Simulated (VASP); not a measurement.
# AlFe3 (Pm-3m) in VASP: further runs

AlFe3 is run at these levels: r2SCAN; tasks: single point.

Program: VASP 6.6.1. These are calculated values, not measurements. Logs are shortened: lines on timing, memory, paths and dates and some standing lists are left out, and cuts for length are marked.

## Step 1: The cell of the first run

The structure is cubic, space group Pm-3m (No. 221). The conventional cell has a = 3.639 Å, b = 3.639 Å, c = 3.639 Å, α = 90.00°, β = 90.00°, γ = 90.00°. Within 3.4 Å of Al (site symmetry m-3m) lie 12 Fe at 2.57 Å. Fe (site symmetry 4/mmm) has 4 Al at 2.57 Å and 8 Fe at 2.57 Å within 3.4 Å.

## Step 2: Single point, r2SCAN

File POSCAR:

```
AlFe3
1.0
    3.6392911100      0.0000000000      0.0000000000
    0.0000000000      3.6392911100      0.0000000000
    0.0000000000      0.0000000000      3.6392911100
Al Fe
1 3
Direct
    0.0000000000      0.0000000000      0.0000000000
    0.0000000000      0.5000000000      0.5000000000
    0.5000000000      0.0000000000      0.5000000000
    0.5000000000      0.5000000000      0.0000000000
```

File INCAR.step1:

```
SYSTEM = AlFe3
PREC     = Accurate       ! precision mode
ENCUT    = 520            ! plane-wave cutoff, eV
ISMEAR   = 0              ! smearing method
SIGMA    = 0.1            ! smearing width, eV
LREAL    = .FALSE.        ! projectors in reciprocal space
LASPH    = .TRUE.         ! aspherical terms in the spheres
NELM     = 80             ! most SCF steps
NBANDS   = 22             ! bands
GGA      = PE             ! functional
ALGO     = Normal         ! electronic algorithm
EDIFF    = 1E-4           ! SCF threshold, eV
LWAVE    = .TRUE.         ! write WAVECAR
LCHARG   = .FALSE.        ! write CHGCAR
```

File INCAR.step2:

```
SYSTEM = AlFe3
PREC     = Accurate       ! precision mode
ENCUT    = 520            ! plane-wave cutoff, eV
EDIFF    = 1E-6           ! SCF threshold, eV
ISMEAR   = 0              ! smearing method
SIGMA    = 0.1            ! smearing width, eV
LREAL    = .FALSE.        ! projectors in reciprocal space
LASPH    = .TRUE.         ! aspherical terms in the spheres
NELM     = 80             ! most SCF steps
ALGO     = Normal         ! electronic algorithm
ISIF     = 2              ! what is computed and relaxed
LWAVE    = .FALSE.        ! write WAVECAR
LCHARG   = .FALSE.        ! write CHGCAR
METAGGA  = R2SCAN         ! meta-GGA
LMIXTAU  = .TRUE.       
NBANDS   = 22             ! bands
ISTART   = 1
```

File KPOINTS:

```
Automatic mesh
0
G
  12 12 12
  0 0 0
```

Potentials or basis: VASP PAW PBE potentials, release 64 (Al, Fe).

Started as:

```console
$ cat potpaw_PBE.64/Al/POTCAR potpaw_PBE.64/Fe/POTCAR > POTCAR
$ cp INCAR.step1 INCAR
$ mpirun -np 1 vasp_std > vasp.out
$ cp INCAR.step2 INCAR
$ mpirun -np 1 vasp_std > vasp.out
```

OUTCAR:

```text
SYSTEM = AlFe3
   PREC = Accurate
   ENCUT = 520
   EDIFF = 1E-6
   ISMEAR = 0
   LREAL = .FALSE.
   LASPH = .TRUE.
   NELM = 80
   ISIF = 2
   METAGGA = R2SCAN
   ISTART = 1

 ion  position               nearest neighbor table
   1  0.000  0.000  0.000-   2 2.57   3 2.57   4 2.57   2 2.57   3 2.57   2 2.57   4 2.57   2 2.57
                             3 2.57   4 2.57   3 2.57   4 2.57
   2  0.000  0.500  0.500-   1 2.57   3 2.57   4 2.57   1 2.57   4 2.57   1 2.57   3 2.57   1 2.57
                             3 2.57   4 2.57   4 2.57   3 2.57
   3  0.500  0.000  0.500-   1 2.57   2 2.57   4 2.57   1 2.57   4 2.57   2 2.57   4 2.57   4 2.57
                             1 2.57   2 2.57   1 2.57   2 2.57
   4  0.500  0.500  0.000-   1 2.57   2 2.57   3 2.57   2 2.57   3 2.57   1 2.57   3 2.57   3 2.57
                             1 2.57   2 2.57   2 2.57   1 2.57

  LATTYP: Found a simple cubic cell.
 ALAT       =     3.6392911100

  Lattice vectors:

 A1 = (   3.6392911100,   0.0000000000,   0.0000000000)
 A2 = (   0.0000000000,   3.6392911100,   0.0000000000)
 A3 = (   0.0000000000,   0.0000000000,   3.6392911100)

Analysis of symmetry for initial positions (statically):
=====================================================================
 Subroutine PRICEL returns:
 Original cell was already a primitive cell.

 Routine SETGRP: Setting up the symmetry group for a
 simple cubic supercell.

 Subroutine GETGRP returns: Found 48 space group operations
 (whereof 48 operations were pure point group operations)
 out of a pool of 48 trial point group operations.

The static configuration has the point symmetry O_h .

Analysis of symmetry for dynamics (positions and initial velocities):
=====================================================================
 Subroutine PRICEL returns:
 Original cell was already a primitive cell.

 Routine SETGRP: Setting up the symmetry group for a
 simple cubic supercell.

 Subroutine GETGRP returns: Found 48 space group operations
 (whereof 48 operations were pure point group operations)
 out of a pool of 48 trial point group operations.

The dynamic configuration has the point symmetry O_h .

 Subroutine INISYM returns: Found 48 space group operations
 (whereof 48 operations are pure point group operations),
 and found     1 'primitive' translations

----------------------------------------------------------------------------------------

                                     Primitive cell

  volume of cell :      48.2004

  direct lattice vectors                    reciprocal lattice vectors
     3.639291110  0.000000000  0.000000000     0.274778788  0.000000000  0.000000000
     0.000000000  3.639291110  0.000000000     0.000000000  0.274778788  0.000000000
     0.000000000  0.000000000  3.639291110     0.000000000  0.000000000  0.274778788

  length of vectors
     3.639291110  3.639291110  3.639291110     0.274778788  0.274778788  0.274778788

  position of ions in fractional coordinates (direct lattice)
     0.000000000  0.000000000  0.000000000
     0.000000000  0.500000000  0.500000000
     0.500000000  0.000000000  0.500000000
     0.500000000  0.500000000  0.000000000

  ion indices of the primitive-cell ions
   primitive index   ion index
                 1           1
                 2           2
                 3           3
                 4           4

----------------------------------------------------------------------------------------

 KPOINTS: Automatic mesh

Automatic generation of k-mesh.
 Grid dimensions read from file:
 generate k-points for:   12   12   12

 Generating k-lattice:

  Cartesian coordinates                     Fractional coordinates (reciprocal lattice)
     0.022898232  0.000000000  0.000000000     0.083333333  0.000000000  0.000000000
     0.000000000  0.022898232  0.000000000     0.000000000  0.083333333  0.000000000
     0.000000000  0.000000000  0.022898232     0.000000000  0.000000000  0.083333333

  Length of vectors
     0.022898232  0.022898232  0.022898232

  Shift w.r.t. Gamma in fractional coordinates (k-lattice)
     0.000000000  0.000000000  0.000000000

 Subroutine IBZKPT returns following result:
 ===========================================

 Found     84 irreducible k-points:

 Following reciprocal coordinates:
            Coordinates               Weight
  0.000000  0.000000  0.000000      1.000000
  0.083333  0.000000  0.000000      6.000000
  0.166667  0.000000  0.000000      6.000000
  0.250000  0.000000  0.000000      6.000000
  0.333333  0.000000  0.000000      6.000000
  0.416667  0.000000  0.000000      6.000000
[... 16 lines left out ...]
  0.333333  0.333333  0.000000     12.000000
  0.416667  0.333333  0.000000     24.000000
 [... further k-points ...]
   k-points           NKPTS =     84   k-points in BZ     NKDIM =     84   number of bands    NBANDS=     22
   number of dos      NEDOS =    301   number of ions     NIONS =      4
   total plane-waves  NPLWV =  21952
   dimension x,y,z NGX =    28 NGY =   28 NGZ =   28
   dimension x,y,z NGXF=    56 NGYF=   56 NGZF=   56
   ions per type =               1   3
   NGX,Y,Z   is equivalent  to a cutoff of  12.79, 12.79, 12.79 a.u.
   NGXF,Y,Z  is equivalent  to a cutoff of  25.58, 25.58, 25.58 a.u.
 SYSTEM =  AlFe3
   PREC   = accura    normal or accurate (medium, high low for compatibility)
   ISTART =      1    job   : 0-new  1-cont  2-samecut
   ICHARG =      0    charge: 1-file 2-atom 10-const
   ISPIN  =      1    spin polarized calculation?
   LNONCOLLINEAR =      F non collinear calculations
   LSORBIT =      F    spin-orbit coupling
   LASPH  =      T    aspherical Exc in radial PAW
   ENCUT  =  520.0 eV  38.22 Ry    6.18 a.u.   6.77  6.77  6.77*2*pi/ulx,y,z
   NELM   =     80;   NELMIN=  2; NELMDL=  0     # of ELM steps
   EDIFF  = 0.1E-05   stopping-criterion for ELM
   LREAL  =      F    real-space projection
   EDIFFG = 0.1E-04   stopping-criterion for IOM
   NSW    =      0    number of steps for IOM
   IBRION =     -1    ionic relax: 0-MD 1-quasi-New 2-CG
   NFREE  =      0    steps in history (QN), initial steepest desc. (CG)
   ISIF   =      2    stress and relaxation
   ISYM   =      2    0-nonsym 1-usesym 2-fastsym
   POTIM  = 0.5000    time-step for ionic-motion
   TEBEG  =    0.0;   TEEND  =   0.0 temperature during run
   PSTRESS=    0.0 pullay stress
   NELECT =      27.0000    total number of electrons
   NUPDOWN=      -1.0000    fix difference up-down
   EMIN   =  10.00;   EMAX   =-10.00  energy-range for DOS
   EFERMI =   0.00;   METHOD = LEGACY
   ISMEAR =     0;   SIGMA  =   0.10  broadening in eV -4-tet -1-fermi 0-gaus
   EFERMI_NEDOS =   21; number of points for ismear=-14 and -15
   IALGO  =     38    algorithm
   IMIX   =      4    mixing-type and parameters
     AMIX     =   0.40;   BMIX     =  1.00
     AMIX_MAG =   1.60;   BMIX_MAG =  1.00
  volume/ion in A,a.u.               =      12.05        81.32
  Fermi-wavevector in a.u.,A,eV,Ry     =   1.349520  2.550223 24.778984  1.821204
  Thomas-Fermi vector in A             =   2.477100
   LORBIT       =      0    0 simple, 1 ext, 2 COOP (PROOUT), +10 PAW based schemes
   METAGGA = R2SCAN    functional components
   LHFCALC =     F    Hartree Fock is set to
   AEXX    =    0.0000 exact exchange contribution
   IVDW    =     0    specifies the selected vdW correction
   LEPSILON=     F    determine dielectric tensor
   LRPA    =     F    only Hartree local field effects (RPA)
 non-spin polarized calculation
 Gauss-broadening in eV      SIGMA  =   0.10
  energy-cutoff  :      520.00
  volume of cell :       48.20
 maximum number of plane-waves:      1328
 NGX is ok and might be reduce to    28
   NGX = 13   NGY = 13   NGZ = 13

 number of electron      26.9999989 magnetization

 Free energy of the ion-electron system (eV)
  ---------------------------------------------------
  ext. energy  EPLUGINS =         0.00000000
  ---------------------------------------------------
  free energy    TOTEN  =       -47.30511996 eV

  energy without entropy =      -47.23949133  energy(sigma->0) =      -47.27230565

 E-fermi :   6.4234     XC(G=0): -13.4813

 val. band max:        6.4228410519   @ k =   0.5000   0.3333   0.3333
 cond. band min:       6.4236122408   @ k =   0.2500   0.0833   0.0833
 fundamental gap:      0.0007711889
 Fermi energy:         6.4234435386

 k-point     1 :       0.0000    0.0000    0.0000
  band No.  band energies     occupation
      1      -3.4609      2.00000
      2       2.1389      2.00000
      3       3.1813      2.00000
      4       3.1813      2.00000
      5       3.5644      2.00000
      6       3.5644      2.00000
[... 14 lines left out ...]
     21      14.1692      0.00000
     22      14.5452      0.00000

 k-point     2 :       0.0833    0.0000    0.0000
  band No.  band energies     occupation
      1      -3.3744      2.00000
      2       2.1720      2.00000
      3       3.1112      2.00000
      4       3.2440      2.00000
      5       3.5780      2.00000
      6       3.5780      2.00000
[... 14 lines left out ...]
     21      14.3294      0.00000
     22      14.8543      0.00000

 k-point     3 :       0.1667    0.0000    0.0000
  band No.  band energies     occupation
      1      -3.1173      2.00000
      2       2.2261      2.00000
      3       2.9072      2.00000
      4       3.4254      2.00000
      5       3.6163      2.00000
      6       3.6163      2.00000
[... 14 lines left out ...]
     21      14.4127      0.00000
     22      15.9232      0.00000
[... 476 lines left out ...]
 k-point    23 :       0.3333    0.3333    0.0000
  band No.  band energies     occupation
      1      -0.9312      2.00000
      2       2.1285      2.00000
      3       2.1736      2.00000
      4       3.5156      2.00000
      5       3.6583      2.00000
      6       4.1808      2.00000
[... 14 lines left out ...]
     21      14.7366      0.00000
     22      16.1258      0.00000

 k-point    24 :       0.4167    0.3333    0.0000
  band No.  band energies     occupation
      1      -0.3537      2.00000
      2       1.4810      2.00000
      3       2.4182      2.00000
      4       3.5574      2.00000
      5       3.6794      2.00000
      6       4.2836      2.00000
[... 14 lines left out ...]
     21      14.8680      0.00000
     22      15.2080      0.00000

 [... further k-points ...]

------------------------ aborting loop because EDIFF is reached ----------------------------------------

  FORCE on cell =-STRESS in cart. coord.  units (eV):
  Direction    XX          YY          ZZ          XY          YZ          ZX
  --------------------------------------------------------------------------------------
  -------------------------------------------------------------------------------------
  Total       -5.9115636     -5.9115636     -5.9115636     -0.0000000      0.0000000      0.0000000
  in kB     -196.5000029   -196.5000029   -196.5000029     -0.0000000      0.0000000      0.0000000
  external PRESSURE =    -196.5000029 kB  Pullay stress =       0.0000000 kB

 VOLUME and BASIS-vectors are now :
 -----------------------------------------------------------------------------
  energy-cutoff  :      520.00
  volume of cell :       48.20
      direct lattice vectors                 reciprocal lattice vectors
     3.639291110  0.000000000  0.000000000     0.274778788  0.000000000  0.000000000
     0.000000000  3.639291110  0.000000000     0.000000000  0.274778788  0.000000000
     0.000000000  0.000000000  3.639291110     0.000000000  0.000000000  0.274778788

 POSITION                                       TOTAL-FORCE (eV/Angst)
 -----------------------------------------------------------------------------------
      0.00000      0.00000      0.00000         0.000000      0.000000      0.000000
      0.00000      1.81965      1.81965         0.000000      0.000000      0.000000
      1.81965      0.00000      1.81965         0.000000      0.000000      0.000000
      1.81965      1.81965      0.00000         0.000000      0.000000      0.000000
 -----------------------------------------------------------------------------------
    total drift:                                0.000000      0.000000      0.000000

  FREE ENERGIE OF THE ION-ELECTRON SYSTEM (eV)
  ---------------------------------------------------
  free  energy   TOTEN  =       -47.3051199646 eV

  energy  without entropy=      -47.2394913272  energy(sigma->0) =      -47.27230565
```

Run time: 2.6 min. Hardware: 1 thread of Intel Xeon 6975P-C (Granite Rapids), shared host; peak memory 0.21 GiB.

What came out:

| Property | Result |
| --- | --- |
| Free energy | -47.3051 eV |
| Pressure | -19.7 GPa |
| Band gap on the k mesh | zero (an odd number of electrons rules out a gap without spin polarisation) |

Caveat: the cell stands under tension; the PAW data sets were made with another functional, which shifts forces and pressure a little; the run has no spin polarisation. Spin polarisation is off, so any magnetic state and its effect on volume and gap are missing.

(Part 1 of 2 ends here.)
